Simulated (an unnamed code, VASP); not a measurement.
## One calculation of SnO, two programs

```
Sn O
1.0
     0.00000    2.70821    2.57307
     2.70821    0.00000    2.57307
     2.70821    2.70821    0.00000
Sn O
1 1
Direct
  0.00000 0.00000 0.00000
  0.25000 0.25000 0.25000
```

Change from the starting cell: uniaxial_z strain -5.0%.

Alike in both runs: task single point; functional HSE06; k mesh 6 × 6 × 6; occupations fermi-dirac, width 0.02 eV; no spin polarisation.

|  | VASP | unnamed code |
| --- | --- | --- |
| version | VASP 6.6.1 | unnamed code |
| potentials or method | VASP PAW PBE potentials, release 64 (Sn_d, O) | plane waves, PAW |
| plane-wave cutoff (eV) | 520 | 420 |
| valence electrons in the cell | 20 | 20 |

|  | VASP | unnamed code | unnamed code less VASP |
| --- | --- | --- | --- |
| pressure (GPa) | 4.2 | 4.1 | -0.18 |
| traceless stress, the component that is largest in VASP (GPa) | -0.19 | -0.16 | +0.021 |

The functional is the same, so the differences come from potentials, cutoffs and numerics. The unnamed code's warnings: filled band counts differ across k points, stress exchange threshold loose, stress scf threshold loose.
